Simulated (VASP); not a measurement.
ThSi:

```
Th Si
1.0
     0.00000    2.98361    2.98361
     2.98361    0.00000    2.98361
     2.98361    2.98361    0.00000
Th Si
1 1
Direct
  0.50000 0.50000 0.50000
  0.00000 0.00000 0.00000
```

Base run:

* Program: VASP 6.6.1
* Functional: PBEsol
* Potentials or basis: VASP PAW PBE potentials, release 64 (Th, Si)
* Cutoff: 500 eV
* k mesh: 10 × 10 × 10
* Occupations: gaussian, width 0.05 eV
* Spin: no spin polarisation

Its results: band gap on the k mesh zero (bands 8 and 9 overlap by 0.36 eV); pressure 0.1 GPa.

Question: The run is repeated on the same cell with these changes: functional from PBEsol to PBE. What comes out?

Answer: Band gap on the k mesh zero (bands 8 and 9 overlap by 0.34 eV); pressure 2.9 GPa.

PBE binds less tightly than PBEsol, so the same cell stands under more pressure.

Caveats: spin-orbit coupling is left out, which moves the levels of the heavy elements; the PAW data sets were made with another functional, which shifts forces and pressure a little (at least some runs).

Wall times with 2 atoms in the input: PBEsol single point, 15 s; PBE single point, 16 s. They ran on one MPI rank of Intel Xeon 6975P-C (Granite Rapids). Launch command: `mpirun -np 1 vasp_std > vasp.out`. This isn't a like-for-like benchmark. The hosts were shared with other jobs.
